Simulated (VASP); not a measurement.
KNi2S2, 5 atoms in the cell. It takes space group I4/mmm (No. 139, tetragonal). Conventional cell: a = 3.833 Å, b = 3.833 Å, c = 12.853 Å, α = 90.00°, β = 90.00°, γ = 90.00°. Within 4.5 Å of K (site symmetry 4/mmm) lie 10 S at 3.37 to 4.42 Å and 8 Ni at 3.74 Å and 4 K at 3.83 Å. Within 3.0 Å of Ni (site symmetry -4m2) lie 4 S at 2.26 Å and 4 Ni at 2.71 Å. S (site symmetry 4mm) has 4 Ni at 2.26 Å within 3.0 Å. 

* Program: VASP 6.6.1
* Task: relaxation of shape and atoms at fixed volume
* Functional: PBEsol
* Potentials or basis: VASP PAW PBE potentials, release 64 (K_sv, Ni, S)
* Cutoff: 600 eV
* k mesh: 14 × 14 × 14
* Occupations: gaussian, width 0.1 eV
* Spin: no spin polarisation
* Dipole correction: no
* Further INCAR settings: ALGO = Normal; EDIFF = 1e-07; IBRION = 2; EDIFFG = -0.01; NSW = 50; ISIF = 4

Potentials or basis: VASP PAW PBE potentials, release 64 (K_sv, Ni, S).

The run is started by

```console
$ cat potpaw_PBE.64/K_sv/POTCAR potpaw_PBE.64/Ni/POTCAR potpaw_PBE.64/S/POTCAR > POTCAR
$ mpirun -np 1 vasp_std > vasp.out
```

Hardware: 1 thread of Intel(R) Xeon(R) 6975P-C (Granite Rapids), on a shared host.

How long does it take, and how much memory?

It took 41 min on 1 thread of Intel(R) Xeon(R) 6975P-C (Granite Rapids), with other jobs on the host, peak memory 0.94 GiB. Counts: scf iterations 37, k points 244, ion steps 3.
